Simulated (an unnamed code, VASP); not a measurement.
# One calculation of Te2W, two programs

File INCAR:

```
SYSTEM = Te2W
  ALGO = Normal
  DIPOL = 0.5 0.5 0.370
  EDIFF = 1E-6
  ENCUT = 400
  GGA = PS
  GGA_COMPAT = .False.
  IDIPOL = 3
  ISIF = 2
  ISMEAR = 0
  IVDW = 12
  LASPH = .True.
  LCHARG = .False.
  LDIPOL = .True.
  LREAL = .False.
  LWAVE = .False.
  NBANDS = 20
  NELM = 120
  NELMDL = -8
  PREC = Accurate
  SIGMA = 0.04
```

Contents of KPOINTS:

```
k-points
0
Gamma
  12 12 1
  0 0 0
```

File POSCAR:

```
Te2W
1.0
    3.3444423630      0.0000000000      0.0000000000
   -1.6722211815      2.8963720478      0.0000000000
    0.0000000000      0.0000000000     25.3200000000
Te W
2 1
Direct
    0.6666666667      0.3333333333      0.2966570890
    0.6666666667      0.3333333333      0.4440737416
    0.3333333333      0.6666666667      0.3704681593
```

Input for the unnamed code:

```yaml
crystal:
  lattice:
    - [3.344442363, 0.0, 0.0]
    - [-1.6722211815, 2.8963720478, 0.0]
    - [0.0, 0.0, 25.32]
  atoms:
    - { symbol: Te, position: [0.6666666667, 0.3333333333, 0.296657089] }
    - { symbol: W, position: [0.3333333333, 0.6666666667, 0.3704681593] }
    - { symbol: Te, position: [0.6666666667, 0.3333333333, 0.4440737416] }
basis:
  ecutwfc: 420
kpoints:
  mp_grid: { grid: [12, 12, 1] }
hamiltonian:
  xc: pbesol
  dispersion: d3bj
  pseudopotentials: { kind: paw, paw: { folder: soft_1 } }
scf:
  occupations: { method: gaussian, width: 0.04 }
  n_extra_bands: 7
  max_iter: 160
output:
  forces: true
  eigenvalues: true
  write_density: true
  write_potential: true
  elf: true
  volumetric_format: npy
efield:
  axis: 3
  dipole_correction: true
```

Alike in both runs: task single point; functional PBEsol; dispersion D3(BJ); k mesh 12 × 12 × 1; occupations gaussian, width 0.04 eV; no spin polarisation.

|  | VASP | unnamed code |
| --- | --- | --- |
| version | VASP 6.6.1 | unnamed code |
| potentials or method | VASP PAW PBE potentials, release 64 (Te, W_sv) | scalar-relativistic, plane waves, PAW |
| plane-wave cutoff (eV) | 400 | 420 |
| valence electrons in the cell | 26 | 46 |

|  | VASP | unnamed code | unnamed code less VASP |
| --- | --- | --- | --- |
| gap on the k mesh at the Fermi level (eV) | 1.15 | 1.15 | -0.002 |
| least direct gap on the mesh (eV) | 1.57 | 1.57 | +0.002 |
| rms of the force components (eV/Å) | 0.049 | 0.034 | -0.0143 |

VASP's potentials were made for PBE, not for PBEsol, and the unnamed code warns of the same on its side. VASP's potentials hold 26 valence electrons a cell and the unnamed code's 46, so a difference there can come from the potentials and not from the codes. The unnamed code's warnings: xc potential rough in thin density.

Neither program's run includes spin-orbit coupling.

Run times:

- unnamed code: 12 s of wall time on 2 threads of an AMD EPYC 7R43 (Zen 3), started by `dft run input.yaml --threads 2 --pin off --max-ram 5120MiB --backend cpu --events-out ev --progress --plain --runs-dir out`.

Each run was timed once on a host shared with other jobs, which can slow it. A time includes anything else that the run computed. The unnamed code was a development build.
